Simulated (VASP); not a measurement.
# C (P6_3/mmc) in VASP: further runs

Runs on C. Level: LDA. Tasks: single point, relaxation of shape and atoms at fixed volume.

Everything below comes from runs of VASP 6.6.1. Logs are shortened: lines on timing, memory, paths and dates and some standing lists are left out, and cuts for length are marked.

### 1 The cell of the first run

The structure is hexagonal, space group P6_3/mmc (No. 194). Conventional cell: a = 2.454 Å, b = 2.454 Å, c = 2.224 Å, α = 90.00°, β = 90.00°, γ = 120.00°. C (site symmetry -6m2) has 14 C at 1.80 to 2.45 Å within 2.5 Å.

### 2 Single point, LDA

Input file INCAR:

```
SYSTEM = C
PREC = Accurate
ENCUT = 600
EDIFF = 1E-6
ISMEAR = -1
SIGMA = 0.05
LREAL = .False.
LASPH = .True.
NELM = 120
ALGO = Normal
ISIF = 2
LWAVE = .False.
LCHARG = .False.
GGA = CA
NBANDS = 11
GGA_COMPAT = .False.
```

Input file KPOINTS:

```
regular mesh
0
Gamma
  23 23 12
  0 0 0
```

Input file POSCAR:

```
C
1.0
    2.4541950401      0.0000000000      0.0000000000
   -1.2270975201      2.1253952506      0.0000000000
    0.0000000000      0.0000000000      2.2239020762
C
2
Direct
    0.3333333333      0.6666666667      0.2500000000
    0.6666666667      0.3333333333      0.7500000000
```

Potentials or basis: VASP PAW LDA potentials, release 64 (C).

Launch:

```bash
> cat potpaw_LDA.64/C/POTCAR > POTCAR
> mpirun -np 1 vasp_std > vasp.out
```

OUTCAR:

```text
SYSTEM = C
   PREC = Accurate
   ENCUT = 600
   EDIFF = 1E-6
   ISMEAR = -1
   LREAL = .False.
   LASPH = .True.
   NELM = 120
   ISIF = 2
   GGA = CA

 ion  position               nearest neighbor table
   1  0.333  0.667  0.250-   2 1.80   2 1.80   2 1.80   2 1.80   2 1.80   2 1.80
   2  0.667  0.333  0.750-   1 1.80   1 1.80   1 1.80   1 1.80   1 1.80   1 1.80

  LATTYP: Found a hexagonal cell.
 ALAT       =     2.4541950401
 C/A-ratio  =     0.9061635444

  Lattice vectors:

 A1 = (   2.4541950401,   0.0000000000,   0.0000000000)
 A2 = (  -1.2270975201,   2.1253952506,   0.0000000000)
 A3 = (   0.0000000000,   0.0000000000,   2.2239020762)

Analysis of symmetry for initial positions (statically):
=====================================================================
 Subroutine PRICEL returns:
 Original cell was already a primitive cell.

 Routine SETGRP: Setting up the symmetry group for a
 hexagonal supercell.

 Subroutine GETGRP returns: Found 24 space group operations
 (whereof 12 operations were pure point group operations)
 out of a pool of 24 trial point group operations.

The static configuration has the point symmetry D_3d.
 The point group associated with its full space group is D_6h.

Analysis of symmetry for dynamics (positions and initial velocities):
=====================================================================
 Subroutine PRICEL returns:
 Original cell was already a primitive cell.

 Routine SETGRP: Setting up the symmetry group for a
 hexagonal supercell.

 Subroutine GETGRP returns: Found 24 space group operations
 (whereof 12 operations were pure point group operations)
 out of a pool of 24 trial point group operations.

The dynamic configuration has the point symmetry D_3d.
 The point group associated with its full space group is D_6h.

 Subroutine INISYM returns: Found 24 space group operations
 (whereof 12 operations are pure point group operations),
 and found     1 'primitive' translations

----------------------------------------------------------------------------------------

                                     Primitive cell

  volume of cell :      11.6002

  direct lattice vectors                    reciprocal lattice vectors
     2.454195040  0.000000000  0.000000000     0.407465578  0.235250361  0.000000000
    -1.227097520  2.125395251  0.000000000     0.000000000  0.470500722  0.000000000
     0.000000000  0.000000000  2.223902076     0.000000000  0.000000000  0.449660087

  length of vectors
     2.454195040  2.454195040  2.223902076     0.470500722  0.470500722  0.449660087

[... 85 lines left out ...]
   NFREE  =      0    steps in history (QN), initial steepest desc. (CG)
   ISIF   =      2    stress and relaxation
   ISYM   =      2    0-nonsym 1-usesym 2-fastsym
   POTIM  = 0.5000    time-step for ionic-motion
   TEBEG  =    0.0;   TEEND  =   0.0 temperature during run
   PSTRESS=    0.0 pullay stress
   NELECT =       8.0000    total number of electrons
   NUPDOWN=      -1.0000    fix difference up-down
   EMIN   =  10.00;   EMAX   =-10.00  energy-range for DOS
   EFERMI =   0.00;   METHOD = LEGACY
   ISMEAR =    -1;   SIGMA  =   0.05  broadening in eV -4-tet -1-fermi 0-gaus
   EFERMI_NEDOS =   21; number of points for ismear=-14 and -15
   IALGO  =     38    algorithm
   IMIX   =      4    mixing-type and parameters
     AMIX     =   0.40;   BMIX     =  1.00
     AMIX_MAG =   1.60;   BMIX_MAG =  1.00
  volume/ion in A,a.u.               =       5.80        39.14
  Fermi-wavevector in a.u.,A,eV,Ry     =   1.446383  2.733268 28.463717  2.092024
  Thomas-Fermi vector in A             =   2.564458
   LORBIT       =      0    0 simple, 1 ext, 2 COOP (PROOUT), +10 PAW based schemes
   GGA     = CA    functional components
   LHFCALC =     F    Hartree Fock is set to
   AEXX    =    0.0000 exact exchange contribution
   IVDW    =     0    specifies the selected vdW correction
   LEPSILON=     F    determine dielectric tensor
   LRPA    =     F    only Hartree local field effects (RPA)
 non-spin polarized calculation
  energy-cutoff  :      600.00
  volume of cell :       11.60
 maximum number of plane-waves:       399
 NGX is ok and might be reduce to    20

 number of electron       8.0000000 magnetization

 Free energy of the ion-electron system (eV)
  ---------------------------------------------------
  ext. energy  EPLUGINS =         0.00000000
  ---------------------------------------------------
  free energy    TOTEN  =       -13.89147800 eV

  energy without entropy =      -13.88725037  energy(sigma->0) =      -13.88936419

 E-fermi :  10.1727     XC(G=0): -13.7369

 val. band max:       10.1508714388   @ k =   0.2174   0.0870   0.4167
 cond. band min:      10.1791704898   @ k =   0.4783   0.0000   0.2500
 fundamental gap:      0.0282990510
 Fermi energy:        10.1727299118

 k-point     1 :       0.0000    0.0000    0.0000
  band No.  band energies     occupation
      1     -11.2361      2.00000
      2       8.2819      2.00000
      3       9.1889      2.00000
      4       9.1889      2.00000
      5      16.2519      0.00000
      6      16.2520      0.00000
      7      16.4054      0.00000
      8      23.0038      0.00000
      9      23.4880      0.00000
     10      29.1889      0.00000
     11      37.6722      0.00000
[... 309 lines left out ...]
 k-point    24 :       0.0870    0.0870    0.0000
  band No.  band energies     occupation
      1     -10.6267      2.00000
      2       6.5294      2.00000
      3       7.7854      2.00000
      4       8.8200      2.00000
      5      16.5171      0.00000
      6      16.6497      0.00000
      7      17.9694      0.00000
      8      21.9042      0.00000
      9      25.1916      0.00000
     10      29.0630      0.00000
     11      37.9649      0.00000

 [... further k-points ...]
[... 5 lines left out ...]
  --------------------------------------------------------------------------------------
  -------------------------------------------------------------------------------------
  Total        0.0282395      0.0282395      0.0443433     -0.0000000     -0.0000000      0.0000000
  in kB        3.9003522      3.9003522      6.1245472     -0.0000000     -0.0000000      0.0000000
  external PRESSURE =       4.6417505 kB  Pullay stress =       0.0000000 kB

 VOLUME and BASIS-vectors are now :
 -----------------------------------------------------------------------------
  energy-cutoff  :      600.00
  volume of cell :       11.60
      direct lattice vectors                 reciprocal lattice vectors
     2.454195040  0.000000000  0.000000000     0.407465578  0.235250361  0.000000000
    -1.227097520  2.125395251  0.000000000     0.000000000  0.470500722  0.000000000
     0.000000000  0.000000000  2.223902076     0.000000000  0.000000000  0.449660087

 POSITION                                       TOTAL-FORCE (eV/Angst)
 -----------------------------------------------------------------------------------
     -0.00000      1.41693      0.55598        -0.000000      0.000000      0.000000
      1.22710      0.70847      1.66793         0.000000     -0.000000      0.000000
 -----------------------------------------------------------------------------------
    total drift:                                0.000000     -0.000000      0.000000

  FREE ENERGIE OF THE ION-ELECTRON SYSTEM (eV)
  ---------------------------------------------------
  free  energy   TOTEN  =       -13.8914780016 eV

  energy  without entropy=      -13.8872503739  energy(sigma->0) =      -13.88936419
```

OSZICAR:

```text
N       E                     dE             d eps       ncg     rms          rms(c)
DAV:   1     0.525375028644E+01    0.52538E+01   -0.50455E+03  8894   0.781E+02
DAV:   2    -0.135616571375E+02   -0.18815E+02   -0.17836E+02 11471   0.124E+02
DAV:   3    -0.139710204184E+02   -0.40936E+00   -0.40575E+00 10234   0.139E+01
DAV:   4    -0.139718242922E+02   -0.80387E-03   -0.80378E-03  9425   0.729E-01
DAV:   5    -0.139718252227E+02   -0.93058E-06   -0.93085E-06 10123   0.245E-02    0.267E+00
DAV:   6    -0.139138410618E+02    0.57984E-01   -0.24609E-02  9092   0.109E+00    0.160E+00
DAV:   7    -0.138915738858E+02    0.22267E-01   -0.34757E-02  9407   0.131E+00    0.204E-01
DAV:   8    -0.138914773972E+02    0.96489E-04   -0.94450E-04  9563   0.255E-01    0.188E-02
DAV:   9    -0.138914780016E+02   -0.60440E-06   -0.27385E-06 10049   0.148E-02
   1 F= -.13891478E+02 E0= -.13889364E+02  d E =-.422763E-02
```

stdout:

```text
POSCAR found type information on POSCAR C
 POSCAR found :  1 types and       2 ions
 scaLAPACK will be used
 LDA part: xc-table for (Slater(with rela. corr.)+CA(PZ))
 , standard interpolation
 POSCAR, INCAR and KPOINTS ok, starting setup
 FFT: planning ... GRIDC
 FFT: planning ... GRID_SOFT
 FFT: planning ... GRID
 WAVECAR not read
 entering main loop
```

Wall time 29 s (1 thread of Intel Xeon (Emerald Rapids), shared host); peak memory 0.15 GiB.

Results:

* Free energy: -13.8915 eV
* Pressure: 0.5 GPa
* Band gap on the k mesh: zero (bands 4 and 5 overlap by 8.94 eV)

Stress tensor (GPa, compression positive):
```
0.39 0.00 0.00
0.00 0.39 0.00
0.00 0.00 0.61
```

### 3 Relaxation of shape and atoms at fixed volume, LDA

This run uses another cell than the first one, of 2.61 Å³/atom.

Input file INCAR:

```
SYSTEM = C
PREC     = Accurate       ! precision mode
ENCUT    = 600            ! plane-wave cutoff, eV
EDIFF    = 1E-7           ! SCF threshold, eV
ISMEAR   = -1             ! smearing method
SIGMA    = 0.05           ! smearing width, eV
LREAL    = .FALSE.        ! projectors in reciprocal space
LASPH    = .TRUE.         ! aspherical terms in the spheres
NELM     = 120            ! most SCF steps
ALGO     = Normal         ! electronic algorithm
ISIF     = 4              ! what is computed and relaxed
LWAVE    = .FALSE.        ! write WAVECAR
LCHARG   = .FALSE.        ! write CHGCAR
IBRION   = 2              ! ionic algorithm
NSW      = 50             ! ionic steps
EDIFFG   = -0.005         ! ionic threshold
GGA_COMPAT= .FALSE.      
NELMIN   = 4
```

Input file KPOINTS:

```
regular mesh
0
G
  23 23 12
  0 0 0
```

Input file POSCAR:

```
C
1.0
    1.8806728082      0.0000000000      0.0000000000
   -0.9403364041      1.6287104281      0.0000000000
    0.0000000000      0.0000000000      1.7041971377
C
2
Direct
    0.3333333333      0.6666666667      0.2500000000
    0.6666666667      0.3333333333      0.7500000000
```

Potentials or basis: VASP PAW LDA potentials, release 64 (C).

Launch:

```bash
> cat potpaw_LDA.64/C/POTCAR > POTCAR
> mpirun -np 1 vasp_std > vasp.out
```

Wall time 33 s (1 thread of Intel Xeon (Emerald Rapids), shared host); peak memory 0.12 GiB.

The run converged, but its numbers aren't listed here, since they failed a check.

### 4 Relaxation of shape and atoms at fixed volume, LDA

This run uses another cell than the first one, of 3.77 Å³/atom.

Input file INCAR:

```
SYSTEM = C
PREC = Accurate ; ENCUT = 600
EDIFF = 1E-7 ; ISMEAR = -1
SIGMA = 0.05 ; LREAL = .False.
LASPH = .True. ; NELM = 120
ALGO = Normal ; ISIF = 4
LWAVE = .False. ; LCHARG = .False.
GGA = CA ; IBRION = 2
NSW = 50 ; EDIFFG = -0.005
GGA_COMPAT = .False. ; NELMIN = 4
```

Input file KPOINTS:

```
regular mesh
0
Gamma
  23 23 12
  0 0 0
```

Input file POSCAR:

```
C
1.0
    2.1259197159      0.0000000000      0.0000000000
   -1.0629598579      1.8411004804      0.0000000000
    0.0000000000      0.0000000000      1.9264309449
C
2
Direct
    0.3333333333      0.6666666667      0.2500000000
    0.6666666667      0.3333333333      0.7500000000
```

Launch:

```bash
> cat potpaw_LDA.64/C/POTCAR > POTCAR
> mpirun -np 1 vasp_std > vasp.out
```

Wall time 48 s (1 thread of Intel Xeon 8481C, shared host); peak memory 0.13 GiB.

It converged, with:

```yaml
Free_energy: -11.0506 eV
Energy_gained_by_relaxing: 9.4 meV/atom
Ionic_steps: 4
Pressure_after_relaxing: 315.0 GPa
Band_gap_on_the_k_mesh: zero (bands 4 and 5 overlap by 10.93 eV)
```

Stress tensor (GPa, compression positive):
```
315.04   0.00   0.00
  0.00 315.04   0.00
  0.00   0.00 314.84
```

The path:
```tsv
step	energy change (eV)	largest force (eV/Å)	pressure (GPa)	volume (Å³)
1	0.0000	0.0000	316.98	7.54
2	-0.0141	0.0000	313.90	7.54
3	-0.0188	0.0000	315.07	7.54
4	-0.0188	0.0000	314.97	7.54
```

Final structure:
```cif
data_structure
_symmetry_space_group_name_H-M 'P 1'
_symmetry_Int_Tables_number 1
_cell_length_a 2.1039
_cell_length_b 2.1039
_cell_length_c 1.9670
_cell_angle_alpha 90.000
_cell_angle_beta 90.000
_cell_angle_gamma 120.000
_cell_volume 7.54
loop_
_atom_site_label
_atom_site_type_symbol
_atom_site_fract_x
_atom_site_fract_y
_atom_site_fract_z
_atom_site_occupancy
C1 C 0.33333 0.66667 0.25000 1
C2 C 0.66667 0.33333 0.75000 1
```

Levels at points of the mesh, in eV from the Fermi level:
| k point | band 2 | band 3 | band 4 | band 5 | band 6 | band 7 |
| --- | --- | --- | --- | --- | --- | --- |
| (0.00, 0.00, 0.00) | -4.05 | -0.97 | -0.97 | 8.26 | 8.26 | 11.90 |
| (0.00, 0.00, 0.50) | -20.95 | 5.64 | 5.64 | 5.64 | 5.64 | 15.92 |

### 5 Single point, LDA (4.93 Å³/atom)

This run uses another cell than the first one, of 4.93 Å³/atom.

Input file INCAR:

```
  ALGO = Normal
  EDIFF = 1E-6
  ENCUT = 600
  GGA = CA
  GGA_COMPAT = False
  ISIF = 2
  ISMEAR = -1
  LASPH = True
  LCHARG = False
  LREAL = False
  LWAVE = False
  NBANDS = 11
  NELM = 120
  PREC = Accurate
  SIGMA = 0.05
```

Input file KPOINTS:

```
k-points
0
Gamma
  23 23 12
```

Input file POSCAR:

```
C
1.0
    2.3155557539      0.0000000000      0.0000000000
   -1.1577778770      2.0053301068      0.0000000000
    0.0000000000      0.0000000000      2.1234510272
C
2
Direct
    0.3333333333      0.6666666667      0.2500000000
    0.6666666667      0.3333333333      0.7500000000
```

Launch:

```bash
> cat potpaw_LDA.64/C/POTCAR > POTCAR
> mpirun -np 1 vasp_std > vasp.out
```

Run time: 26 s. Hardware: 1 thread of Intel Xeon 8481C, shared host; peak memory 0.14 GiB.

It converged, with:

```yaml
Free_energy: -13.5422 eV
Pressure: 71.4 GPa
Band_gap_on_the_k_mesh: zero (bands 4 and 5 overlap by 9.33 eV)
```

Stress tensor (GPa, compression positive):
```
71.48  0.00  0.00
 0.00 71.48  0.00
 0.00  0.00 71.36
```

Levels at points of the mesh, in eV from the Fermi level:
| k point | band 1 | band 2 | band 3 | band 4 | band 5 | band 6 | band 7 | band 8 |
| --- | --- | --- | --- | --- | --- | --- | --- | --- |
| (0.00, 0.00, 0.00) | -23.84 | -2.59 | -1.01 | -1.01 | 6.84 | 6.84 | 9.03 | 13.70 |
| (0.00, 0.00, 0.50) | -17.21 | -17.21 | 4.38 | 4.38 | 4.38 | 4.38 | 11.47 | 11.47 |

Caveat: the cell stands under pressure.

### 6 Relaxation of shape and atoms at fixed volume, LDA

This run uses another cell than the first one, of 3.19 Å³/atom.

Input file INCAR:

```
SYSTEM = C
PREC = Accurate ; ENCUT = 600
EDIFF = 1E-7 ; ISMEAR = -1
SIGMA = 0.05 ; LREAL = .False.
LASPH = .True. ; NELM = 120
ALGO = Normal ; ISIF = 4
LWAVE = .False. ; LCHARG = .False.
IBRION = 2 ; NSW = 50
EDIFFG = -0.005 ; GGA_COMPAT = .False.
NELMIN = 4
```

Input file KPOINTS:

```
Automatic mesh
0
Gamma
  23 23 12
  0 0 0
```

Input file POSCAR:

```
C
1.0
    2.0107741986      0.0000000000      0.0000000000
   -1.0053870993      1.7413815372      0.0000000000
    0.0000000000      0.0000000000      1.8220902748
C
2
Direct
    0.3333333333      0.6666666667      0.2500000000
    0.6666666667      0.3333333333      0.7500000000
```

Potentials or basis: VASP PAW LDA potentials, release 64 (C).

Launch:

```bash
> cat potpaw_LDA.64/C/POTCAR > POTCAR
> mpirun -np 1 vasp_std > vasp.out
```

Run time: 48 s. Hardware: 1 thread of Intel Xeon 8481C, shared host; peak memory 0.12 GiB.

The run converged. Its results:

| Item | Value |
| --- | --- |
| Free energy | -7.8559 eV |
| Energy gained by relaxing | 20.7 meV/atom |
| Ionic steps | 5 |
| Pressure after relaxing | 592.7 GPa |
| Band gap on the k mesh | zero (bands 4 and 5 overlap by 11.49 eV) |

Stress tensor (GPa, compression positive):
```
592.76   0.00   0.00
  0.00 592.76   0.00
  0.00   0.00 592.51
```

The path:
| step | energy change (eV) | largest force (eV/Å) | pressure (GPa) | volume (Å³) |
| --- | --- | --- | --- | --- |
| 1 | 0.0000 | 0.0000 | 596.86 | 6.38 |
| 2 | -0.0333 | 0.0000 | 590.09 | 6.38 |
| 3 | -0.0411 | 0.0000 | 592.42 | 6.38 |
| 4 | -0.0413 | 0.0000 | 592.77 | 6.38 |
| 5 | -0.0414 | 0.0000 | 592.67 | 6.38 |

Final structure:
```cif
data_structure
_symmetry_space_group_name_H-M 'P 1'
_symmetry_Int_Tables_number 1
_cell_length_a 1.9819
_cell_length_b 1.9819
_cell_length_c 1.8755
_cell_angle_alpha 90.000
_cell_angle_beta 90.000
_cell_angle_gamma 120.000
_cell_volume 6.38
loop_
_atom_site_label
_atom_site_type_symbol
_atom_site_fract_x
_atom_site_fract_y
_atom_site_fract_z
_atom_site_occupancy
C1 C 0.33333 0.66667 0.25000 1
C2 C 0.66667 0.33333 0.75000 1
```

Levels at points of the mesh, in eV from the Fermi level:
```
           k point  band 2  band 3  band 4  band 5  band 6  band 7
(0.00, 0.00, 0.00)   -5.25   -0.90   -0.90    9.25    9.25   12.05
(0.00, 0.00, 0.50)  -23.70    6.57    6.57    6.57    6.57   19.00
```

### 7 Single point, LDA (5.80 Å³/atom)

Input file INCAR:

```
PREC = Accurate
ENCUT = 600
EDIFF = 1E-6
ISMEAR = -1
SIGMA = 0.05
LREAL = False
LASPH = True
NELM = 120
ALGO = Normal
ISIF = 2
LWAVE = False
LCHARG = False
NBANDS = 11
GGA_COMPAT = False
```

Input file KPOINTS:

```
regular mesh
0
Gamma
  23 23 12
```

Input file POSCAR:

```
C
1.0
    2.4541950401      0.0000000000      0.0000000000
   -1.2270975201      2.1253952506      0.0000000000
    0.0000000000      0.0000000000      2.2239020762
C
2
Direct
    0.3333333333      0.6666666667      0.2500000000
    0.6666666667      0.3333333333      0.7500000000
```

Launch:

```bash
> cat potpaw_LDA.64/C/POTCAR > POTCAR
> mpirun -np 1 vasp_std > vasp.out
```

Wall time 26 s (1 thread of Intel Xeon (Emerald Rapids), shared host); peak memory 0.15 GiB.

It converged, with:

```
Free energy            : -13.8915 eV
Pressure               : 0.5 GPa
Band gap on the k mesh : zero (bands 4 and 5 overlap by 8.94 eV)
```

Stress tensor (GPa, compression positive):
```
0.39 0.00 0.00
0.00 0.39 0.00
0.00 0.00 0.61
```

Levels at points of the mesh, in eV from the Fermi level:
```tsv
k point	band 1	band 2	band 3	band 4	band 5	band 6	band 7	band 8	band 9
(0.00, 0.00, 0.00)	-21.41	-1.89	-0.98	-0.98	6.08	6.08	6.23	12.83	13.32
(0.00, 0.00, 0.50)	-15.29	-15.29	3.76	3.76	3.76	3.76	9.15	9.15	22.28
```

### 8 Overview

| task | cell | gap on the mesh (eV) | pressure (GPa) |
| --- | --- | --- | --- |
| single point | a = 2.454, b = 2.454, c = 2.224 Å, angles 90.0, 90.0, 120.0°, 2 atoms | none | 0.5 |
| relaxation of shape and atoms at fixed volume | relaxed from a = 2.126, b = 2.126, c = 1.926 Å, angles 90.0, 90.0, 120.0°, 2 atoms | none | 315.0 |
| single point | a = 2.316, b = 2.316, c = 2.123 Å, angles 90.0, 90.0, 120.0°, 2 atoms | none | 71.4 |
| relaxation of shape and atoms at fixed volume | relaxed from a = 2.011, b = 2.011, c = 1.822 Å, angles 90.0, 90.0, 120.0°, 2 atoms | none | 592.7 |

Alike in all rows: level LDA; potentials or basis VASP PAW LDA potentials, release 64 (C); no spin polarisation; k mesh 23 × 23 × 12; cutoff (eV) 600; smearing fermi-dirac 0.05 eV.

Caveats: the cell stands under pressure (at least some runs).

Total energies depend on the potentials used, so only differences within one code and one set of settings carry meaning.

The gap in the log of VASP goes by the Fermi energy; the results here count the filled bands.